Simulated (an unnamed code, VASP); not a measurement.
# One calculation of SiHC, two programs

Contents of INCAR:

```
  ALGO = Normal
  EDIFF = 1E-7
  EDIFFG = -0.04
  ENCUT = 600
  GGA = PE
  GGA_COMPAT = False
  IBRION = 2
  ISIF = 3
  ISMEAR = 0
  LASPH = True
  LCHARG = False
  LREAL = False
  LWAVE = False
  NELM = 120
  NELMIN = 4
  NSW = 90
  PREC = Accurate
  SIGMA = 0.1
```

File KPOINTS:

```
k-points
0
Gamma
  6 6 2
```

Contents of POSCAR:

```
SiHC
1.0
    2.8521895100      0.0000000000      0.0000000000
   -1.4260947600      2.4700685700      0.0000000000
    0.0000000000      0.0000000000      9.3383808400
Si H C
2 2 2
Direct
    0.0000000000      0.0000000000      0.0008180000
    0.0000000000      0.0000000000      0.5008180000
    0.6666666700      0.3333333300      0.7444689900
    0.3333333300      0.6666666700      0.2444689900
    0.6666666700      0.3333333300      0.0993530000
    0.3333333300      0.6666666700      0.5993530000
```

Input for the unnamed code:

```yaml
crystal:
  lattice:
    - [2.85218951, 0.0, 0.0]
    - [-1.42609476, 2.47006857, 0.0]
    - [0.0, 0.0, 9.33838084]
  atoms:
    - { symbol: Si, position: [0.0, 0.0, 0.000818] }
    - { symbol: Si, position: [0.0, 0.0, 0.500818] }
    - { symbol: H, position: [0.66666667, 0.33333333, 0.74446899] }
    - { symbol: H, position: [0.33333333, 0.66666667, 0.24446899] }
    - { symbol: C, position: [0.66666667, 0.33333333, 0.099353] }
    - { symbol: C, position: [0.33333333, 0.66666667, 0.599353] }
basis:
  ecutwfc: 420
kpoints:
  mp_grid: { grid: [6, 6, 2] }
hamiltonian:
  xc: pbe
scf:
  occupations: { method: gaussian, width: 0.1 }
  lower_state_search: "off"
output:
  forces: true
  stress: true
  eigenvalues: true
relax:
  adjacent_minimum: "off"
  f_tol: 0.04
  max_steps: 70
  cell: { stress_tol: 0.4 }
```

Change from the starting cell: species swapped into the NaSnN type (P6_3mc, No. 186).

Alike in both runs: task relaxation of cell and atoms; functional PBE; k mesh 6 × 6 × 2; occupations gaussian, width 0.1 eV; no spin polarisation.

```csv
,VASP,unnamed code
version,VASP 6.6.1,unnamed code
potentials or method,"VASP PAW PBE potentials, release 64 (Si, H, C), cutoff 600 eV","scalar-relativistic, plane waves, PAW"
valence electrons in the cell,18,18
```

VASP gave:

| Quantity | Value |
| --- | --- |
| gap on the k mesh at the Fermi level, each at its own relaxed structure (eV) | none |
| relaxed volume (Å³/atom) | 9.80 |
| relaxed cell length with the largest relative difference (Å) | 6.695 |

Problem. What did the unnamed code give for the same quantities?

Solution. gap on the k mesh at the Fermi level, each at its own relaxed structure (eV): none; relaxed volume (Å³/atom): 9.79; relaxed cell length with the largest relative difference (Å): 6.690.

A gap of «none» marks a metal or a gap that the smearing closes.

The k mesh is coarse, so the values compare programs but aren't converged.

Run times:

|  | unnamed code | VASP |
| --- | --- | --- |
| wall time | 37 s | not given |
| run on | 1 thread | 1 core |
| processor | Intel Xeon at 2.7 GHz | AMD EPYC 7R13 |
| launch command | `dft run input.yaml --threads 1 --pin off --max-ram 2560MiB --backend cpu --events-out ev --progress --plain --runs-dir out` | `mpirun -np 1 vasp_std > vasp.out` |

Each time is that of a single run on a host shared with other jobs, which can slow it. The unnamed code's time covers its whole relaxation, of 17 steps. The unnamed code was a development build. These times show the scale of the cost.
